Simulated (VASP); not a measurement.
AlCo, 12 atoms in the cell. The cell holds a slab with vacuum, 12 atoms: a = 2.823 Å, b = 3.992 Å, c = 24.979 Å, α = 90.00°, β = 90.00°, γ = 90.00°. 

- Program: VASP 6.6.1
- Task: relaxation of the atoms
- Functional: PBEsol
- Potentials or basis: VASP PAW PBE potentials, release 64 (Al, Co)
- Cutoff: 520 eV
- k mesh: 12 × 9 × 1
- Occupations: gaussian, width 0.1 eV
- Spin: no spin polarisation
- Dipole correction: yes
- Further INCAR settings: ALGO = Normal; EDIFF = 1e-06; IBRION = 2; EDIFFG = -0.02; NSW = 80

Potentials or basis: VASP PAW PBE potentials, release 64 (Al, Co).

Launch:

```console
$ cat potpaw_PBE.64/Al/POTCAR potpaw_PBE.64/Co/POTCAR > POTCAR
$ mpirun -np 4 vasp_std > vasp.out
```

Hardware: 4 MPI ranks on Intel(R) Xeon(R) Platinum 8488C (Sapphire Rapids), on a shared host.

Question: How long does it take, and how much memory?

Answer: It took 10 min on 4 MPI ranks on Intel(R) Xeon(R) Platinum 8488C (Sapphire Rapids) (shared host), peak memory 0.61 GiB a rank. Counts: scf iterations 91, k points 35, ion steps 8.
